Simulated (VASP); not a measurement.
Input of a VASP 6.6.1 run:

INCAR

```
SYSTEM = Si5CN8
PREC = Accurate ; ENCUT = 520
EDIFF = 1E-6 ; ISMEAR = -1
SIGMA = 0.02 ; LREAL = .FALSE.
LASPH = .TRUE. ; NELM = 80
ALGO = Normal ; ISIF = 2
LWAVE = .FALSE. ; LCHARG = .TRUE.
GGA = PE ; LELF = .TRUE.
LVHAR = .TRUE. ; NBANDS = 45
```

KPOINTS

```
regular mesh
0
G
  4 10 4
  0 0 0
```

POSCAR

```
Si5CN8
1.0
    7.4235539307      0.0000000000      0.0290457432
    0.0000000000      2.8508246476      0.0000000000
   -3.6866276823      0.0000000000      6.4101722553
Si C N
5 1 8
Direct
    0.5898088958      0.5000000000      0.8276431059
    0.8223570418      0.0000000000      0.2330424979
    0.7851568776      0.0000000000      0.6037710170
    0.2263451710      0.5000000000      0.4080063357
    0.3965598530      0.0000000000      0.1588515194
    0.1941528665      0.5000000000      0.7746667132
    0.3208686344      0.5000000000      0.6757189526
    0.6597471255      0.0000000000      0.3329497692
    0.7085361500      0.5000000000      0.6782493909
    0.6628042940      0.0000000000      0.9705292156
    0.0551331858      0.0000000000      0.7092953518
    0.9651196060      0.5000000000      0.2973302960
    0.2968936943      0.0000000000      0.3279145769
    0.3165166042      0.5000000000      0.0020312578
```

Potentials or basis: VASP PAW PBE potentials, release 64 (Si, C, N).

Command:

```bash
$ cat potpaw_PBE.64/Si/POTCAR potpaw_PBE.64/C/POTCAR potpaw_PBE.64/N/POTCAR > POTCAR
$ mpirun -np 1 vasp_std > vasp.out
```

Q: Estimate the largest force.

A: 0.186 eV/Å.

Q: Predict the band gap on the k mesh.

A: 2.00 eV (least direct gap 2.35 eV).

Q: Estimate the pressure.

A: 5.4 GPa.

Forces on the atoms (eV/Å):
```
Si  -0.022  0.000 -0.065
Si   0.021  0.000  0.078
Si   0.071  0.000  0.007
Si   0.102  0.000  0.066
Si   0.040  0.000 -0.020
C   -0.143  0.000 -0.076
N   -0.152  0.000  0.045
N   -0.092  0.000  0.038
N   -0.039  0.000  0.035
N   -0.011  0.000  0.045
N    0.156  0.000  0.087
N    0.037  0.000 -0.018
N    0.054  0.000 -0.036
N   -0.025  0.000 -0.185
```

Caveat: the cell stands under pressure. A k mesh can miss the band edges.

Run time: the PBE single point behind this (14 atoms in its input) took 3.4 min (wall time) on one MPI rank of AMD EPYC 9R45 (Zen 5). The host was shared with other jobs, which can slow a run.
